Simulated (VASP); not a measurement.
# NdZrS2 (P-42_1m) in VASP: single point with PBE

Aim: the single point of NdZrS2 with PBE.

Program: VASP 6.6.1. These are calculated values, not measurements. Logs are shortened: lines on timing, memory, paths and dates and some standing lists are left out, and cuts for length are marked.

### Step 1. The cell of the first run

It takes space group P-42_1m (No. 113, tetragonal). Conventional cell: a = 6.895 Å, b = 6.895 Å, c = 3.471 Å, α = 90.00°, β = 90.00°, γ = 90.00°. Nd (site symmetry -4) has 8 S at 2.76 to 3.31 Å and 2 Nd at 3.47 Å and 4 Zr at 3.51 Å within 3.6 Å. Within 3.6 Å of Zr (site symmetry 2mm) lie 6 S at 2.62 to 2.84 Å and 2 Zr at 3.47 Å and 4 Nd at 3.51 Å. S (site symmetry m) has 3 Zr at 2.62 to 2.84 Å and 4 Nd at 2.76 to 3.31 Å and 6 S at 3.47 to 3.61 Å within 3.7 Å.

The cell was generated, and may not be a known phase.

### Step 2. Single point, PBE

The input, INCAR:

```
PREC = Accurate
ENCUT = 500
EDIFF = 1E-6
ISMEAR = 0
SIGMA = 0.2
LREAL = F
LASPH = T
NELM = 200
ALGO = Normal
ISIF = 2
LWAVE = F
LCHARG = F
GGA = PE
NBANDS = 45
GGA_COMPAT = F
LMAXMIX = 6
```

The input, KPOINTS:

```
regular mesh
0
Gamma
  3 3 4
```

The input, POSCAR:

```
NdZrS2
1.0
    6.8952810162      0.0000000000      0.0000000000
    0.0000000000      6.8952810162      0.0000000000
    0.0000000000      0.0000000000      3.4707535416
Nd Zr S
2 2 4
Direct
    0.0000000000      0.0000000000      0.0000000000
    0.5000000000      0.5000000000      0.0000000000
    0.0000000000      0.5000000000      0.1865236074
    0.5000000000      0.0000000000      0.8134763926
    0.2840226554      0.2159773446      0.3623995313
    0.2159773446      0.7159773446      0.6376004687
    0.7159773446      0.7840226554      0.3623995313
    0.7840226554      0.2840226554      0.6376004687
```

Potentials or basis: VASP PAW PBE potentials, release 64 (Nd_3, Zr_sv, S), 4f in core.

Started as:

```bash
> cat potpaw_PBE.64/Nd_3/POTCAR potpaw_PBE.64/Zr_sv/POTCAR potpaw_PBE.64/S/POTCAR > POTCAR
> mpirun -np 1 vasp_std > vasp.out
```

OUTCAR:

```text
PREC = Accurate
   ENCUT = 500
   EDIFF = 1E-6
   ISMEAR = 0
   LREAL = F
   LASPH = T
   NELM = 200
   ISIF = 2
   GGA = PE

 ion  position               nearest neighbor table
   1  0.000  0.000  0.000-   5 2.76   6 2.76   7 2.76   8 2.76   3 3.51   4 3.51   3 3.51   4 3.51

   2  0.500  0.500  0.000-   5 2.76   6 2.76   7 2.76   8 2.76   3 3.51   4 3.51   4 3.51   3 3.51

   3  0.000  0.500  0.187-   6 2.62   8 2.62   7 2.84   5 2.84   6 2.84   8 2.84   1 3.51   2 3.51
                             1 3.51   2 3.51
   4  0.500  0.000  0.813-   5 2.62   7 2.62   6 2.84   8 2.84   5 2.84   7 2.84   1 3.51   2 3.51
                             2 3.51   1 3.51
   5  0.284  0.216  0.362-   4 2.62   2 2.76   1 2.76   3 2.84   4 2.84
   6  0.216  0.716  0.638-   3 2.62   2 2.76   1 2.76   4 2.84   3 2.84
   7  0.716  0.784  0.362-   4 2.62   2 2.76   1 2.76   3 2.84   4 2.84
   8  0.784  0.284  0.638-   3 2.62   2 2.76   1 2.76   4 2.84   3 2.84

  LATTYP: Found a simple tetragonal cell.
 ALAT       =     6.8952810162
 C/A-ratio  =     0.5033520075

  Lattice vectors:

 A1 = (   6.8952810162,   0.0000000000,   0.0000000000)
 A2 = (   0.0000000000,   6.8952810162,   0.0000000000)
 A3 = (   0.0000000000,   0.0000000000,   3.4707535416)

Analysis of symmetry for initial positions (statically):
=====================================================================
 Subroutine PRICEL returns:
 Original cell was already a primitive cell.

 Routine SETGRP: Setting up the symmetry group for a
 simple tetragonal supercell.

 Subroutine GETGRP returns: Found  8 space group operations
 (whereof  4 operations were pure point group operations)
 out of a pool of 16 trial point group operations.

The static configuration has the point symmetry S_4 .
 The point group associated with its full space group is D_2d.

Analysis of symmetry for dynamics (positions and initial velocities):
=====================================================================
 Subroutine PRICEL returns:
 Original cell was already a primitive cell.

 Routine SETGRP: Setting up the symmetry group for a
 simple tetragonal supercell.

 Subroutine GETGRP returns: Found  8 space group operations
 (whereof  4 operations were pure point group operations)
 out of a pool of 16 trial point group operations.

The dynamic configuration has the point symmetry S_4 .
 The point group associated with its full space group is D_2d.

 Subroutine INISYM returns: Found  8 space group operations
 (whereof  4 operations are pure point group operations),
 and found     1 'primitive' translations

[... 89 lines left out ...]
   NELM   =    200;   NELMIN=  2; NELMDL= -5     # of ELM steps
   EDIFF  = 0.1E-05   stopping-criterion for ELM
   LREAL  =      F    real-space projection
[... 7 lines left out ...]
   TEBEG  =    0.0;   TEEND  =   0.0 temperature during run
   PSTRESS=    0.0 pullay stress
   NELECT =      70.0000    total number of electrons
   NUPDOWN=      -1.0000    fix difference up-down
   EMIN   =  10.00;   EMAX   =-10.00  energy-range for DOS
   EFERMI =   0.00;   METHOD = LEGACY
   ISMEAR =     0;   SIGMA  =   0.20  broadening in eV -4-tet -1-fermi 0-gaus
   EFERMI_NEDOS =   21; number of points for ismear=-14 and -15
   IALGO  =     38    algorithm
   IMIX   =      4    mixing-type and parameters
     AMIX     =   0.40;   BMIX     =  1.00
     AMIX_MAG =   1.60;   BMIX_MAG =  1.00
  volume/ion in A,a.u.               =      20.63       139.20
  Fermi-wavevector in a.u.,A,eV,Ry     =   1.230075  2.324505 20.586766  1.513085
  Thomas-Fermi vector in A             =   2.364938
   LORBIT       =      0    0 simple, 1 ext, 2 COOP (PROOUT), +10 PAW based schemes
   GGA     = PE    functional components
   LHFCALC =     F    Hartree Fock is set to
   AEXX    =    0.0000 exact exchange contribution
   IVDW    =     0    specifies the selected vdW correction
   LEPSILON=     F    determine dielectric tensor
   LRPA    =     F    only Hartree local field effects (RPA)
 non-spin polarized calculation
 Gauss-broadening in eV      SIGMA  =   0.20
  energy-cutoff  :      500.00
  volume of cell :      165.02
 maximum number of plane-waves:      4220
 NGX is ok and might be reduce to    50
   NGX = 25   NGY = 25   NGZ = 13

 number of electron      70.0000004 magnetization

 Free energy of the ion-electron system (eV)
  ---------------------------------------------------
  ext. energy  EPLUGINS =         0.00000000
  ---------------------------------------------------
  free energy    TOTEN  =       -54.37992369 eV

  energy without entropy =      -54.27017565  energy(sigma->0) =      -54.32504967

 E-fermi :   7.8787     XC(G=0): -10.8229

 val. band max:        7.8696995326   @ k =   0.0000   0.0000   0.0000
 cond. band min:       7.9448881872   @ k =   0.3333   0.0000   0.5000
 fundamental gap:      0.0751886546
 Fermi energy:         7.8787001879

 k-point     1 :       0.0000    0.0000    0.0000
  band No.  band energies     occupation
      1     -41.8363      2.00000
      2     -41.8359      2.00000
      3     -30.2694      2.00000
      4     -30.2655      2.00000
      5     -19.9570      2.00000
      6     -19.9570      2.00000
[... 421 lines left out ...]
     44      10.5935      0.00000
     45      11.2349      0.00000

------------------------ aborting loop because EDIFF is reached ----------------------------------------

  FORCE on cell =-STRESS in cart. coord.  units (eV):
  Direction    XX          YY          ZZ          XY          YZ          ZX
  --------------------------------------------------------------------------------------
  -------------------------------------------------------------------------------------
  Total        0.1637915      0.1637915     -0.1039061      0.0000000      0.0000000     -0.0000000
  in kB        1.5902819      1.5902819     -1.0088434      0.0000000      0.0000000     -0.0000000
  external PRESSURE =       0.7239068 kB  Pullay stress =       0.0000000 kB

 VOLUME and BASIS-vectors are now :
 -----------------------------------------------------------------------------
  energy-cutoff  :      500.00
  volume of cell :      165.02
      direct lattice vectors                 reciprocal lattice vectors
     6.895281016  0.000000000  0.000000000     0.145026722  0.000000000  0.000000000
     0.000000000  6.895281016  0.000000000     0.000000000  0.145026722  0.000000000
     0.000000000  0.000000000  3.470753542     0.000000000  0.000000000  0.288121870

 POSITION                                       TOTAL-FORCE (eV/Angst)
 -----------------------------------------------------------------------------------
      0.00000      0.00000      0.00000        -0.000000     -0.000000      0.000000
      3.44764      3.44764      0.00000        -0.000000     -0.000000      0.000000
      0.00000      3.44764      0.64738        -0.000000     -0.000000     -0.031331
      3.44764      0.00000      2.82338        -0.000000     -0.000000      0.031331
      1.95842      1.48922      1.25780        -0.028602      0.028602     -0.019057
      1.48922      4.93686      2.21295         0.028602      0.028602      0.019057
      4.93686      5.40606      1.25780         0.028602     -0.028602     -0.019057
      5.40606      1.95842      2.21295        -0.028602     -0.028602      0.019057
 -----------------------------------------------------------------------------------
    total drift:                                0.000000      0.000000     -0.000000

  FREE ENERGIE OF THE ION-ELECTRON SYSTEM (eV)
  ---------------------------------------------------
  free  energy   TOTEN  =       -54.3799236930 eV

  energy  without entropy=      -54.2701756495  energy(sigma->0) =      -54.32504967
```

OSZICAR:

```text
N       E                     dE             d eps       ncg     rms          rms(c)
DAV:   1     0.584007063309E+03    0.58401E+03   -0.33844E+04   810   0.144E+03
DAV:   2    -0.763766052234E+01   -0.59164E+03   -0.57633E+03   943   0.376E+02
DAV:   3    -0.544467626987E+02   -0.46809E+02   -0.46229E+02  1164   0.890E+01
DAV:   4    -0.577303255959E+02   -0.32836E+01   -0.32653E+01  1252   0.205E+01
DAV:   5    -0.578944962840E+02   -0.16417E+00   -0.16409E+00  1116   0.374E+00    0.202E+01
DAV:   6    -0.544222235437E+02    0.34723E+01   -0.19004E+01   943   0.123E+01    0.101E+01
DAV:   7    -0.544083992200E+02    0.13824E-01   -0.18434E+00  1162   0.456E+00    0.587E+00
DAV:   8    -0.543812712600E+02    0.27128E-01   -0.26149E-01  1188   0.210E+00    0.583E-01
DAV:   9    -0.543793927512E+02    0.18785E-02   -0.31568E-02  1031   0.692E-01    0.367E-01
DAV:  10    -0.543798201922E+02   -0.42744E-03   -0.29868E-03  1196   0.240E-01    0.141E-01
DAV:  11    -0.543799425363E+02   -0.12234E-03   -0.30583E-04  1095   0.897E-02    0.612E-02
DAV:  12    -0.543799223288E+02    0.20208E-04   -0.10586E-04  1132   0.325E-02    0.342E-02
DAV:  13    -0.543799232545E+02   -0.92575E-06   -0.18943E-05  1004   0.176E-02    0.103E-02
DAV:  14    -0.543799236930E+02   -0.43850E-06   -0.12458E-06   636   0.465E-03
   1 F= -.54379924E+02 E0= -.54325050E+02  d E =-.109748E+00
```

Wall time 48 s (1 thread of AMD EPYC 9R45 (Zen 5), shared host); peak memory 0.24 GiB.

Results:

```yaml
Free_energy: -54.3799 eV
Pressure: 0.1 GPa
Largest_force: 0.045 eV/Å
Band_gap_on_the_k_mesh: zero (bands 35 and 36 overlap by 0.94 eV)
```

Forces in eV/Å, atoms in the order of the input:
```
Nd   0.000  0.000  0.000
Nd   0.000  0.000  0.000
Zr   0.000  0.000 -0.031
Zr   0.000  0.000  0.031
S   -0.029  0.029 -0.019
S    0.029  0.029  0.019
S    0.029 -0.029 -0.019
S   -0.029 -0.029  0.019
```

Stress tensor (GPa, compression positive):
```
 0.16  0.00  0.00
 0.00  0.16  0.00
 0.00  0.00 -0.10
```

Caveat: the k points lie up to 0.45 Å⁻¹ apart, too coarse for converged energies and pressures of a metal; spin-orbit coupling is left out, which moves the levels of the heavy elements; the 4f electrons are frozen in the core, so they carry no moment and show no levels; the run has no spin polarisation. Spin polarisation is off, so any magnetic state and its effect on volume and gap are missing.

The gap in the log of VASP goes by the Fermi energy; the results here count the filled bands.